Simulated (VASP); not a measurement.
Wanted: the native input for a VASP 6.6.1 run.

```
Task                   : single point
Functional             : PBE
Potentials or basis    : VASP PAW PBE potentials, release 64 (Rb_sv, Br)
Cutoff                 : 520 eV
k mesh                 : 3 × 5 × 5
Occupations            : fermi-dirac, width 0.08 eV
Spin                   : no spin polarisation
Dipole correction      : no
Further INCAR settings : ALGO = Normal; EDIFF = 1e-07; NBANDS = 24
```

The structure of RbBr lies in POSCAR:

```
RbBr
1.0
    0.0000000000      6.8540000000      6.8540000000
    3.4270000000      0.0000000000      3.4270000000
    3.4270000000      3.4270000000      0.0000000000
Rb Br
2 2
Direct
   -0.0024061862     -0.0112629122     -0.0101937555
    0.5209395244     -0.0049627954      0.0127057193
    0.2509888386      0.5161215349      0.4827477385
    0.7328484097      0.4956247447      0.5407265830
```

One way to write it, as run:

INCAR

```
SYSTEM = RbBr
PREC = Accurate ; ENCUT = 520
EDIFF = 1E-7 ; ISMEAR = -1
SIGMA = 0.08 ; LREAL = .False.
LASPH = .True. ; NELM = 80
ALGO = Normal ; ISIF = 2
LWAVE = .False. ; LCHARG = .False.
GGA = PE ; NBANDS = 24
```

KPOINTS

```
regular mesh
0
Gamma
  3 5 5
  0 0 0
```

Potentials or basis: VASP PAW PBE potentials, release 64 (Rb_sv, Br).

Command:

```console
$ cat potpaw_PBE.64/Rb_sv/POTCAR potpaw_PBE.64/Br/POTCAR > POTCAR
$ mpirun -np 1 vasp_std > vasp.out
```

Results of the run:

```
Pressure               : 1.3 GPa
Largest force          : 0.516 eV/Å
Band gap on the k mesh : 4.25 eV
```

Run time: 2.5 min on 1 thread of AMD EPYC 7R13 Processor (Zen 3) (shared host), peak memory 0.32 GiB.
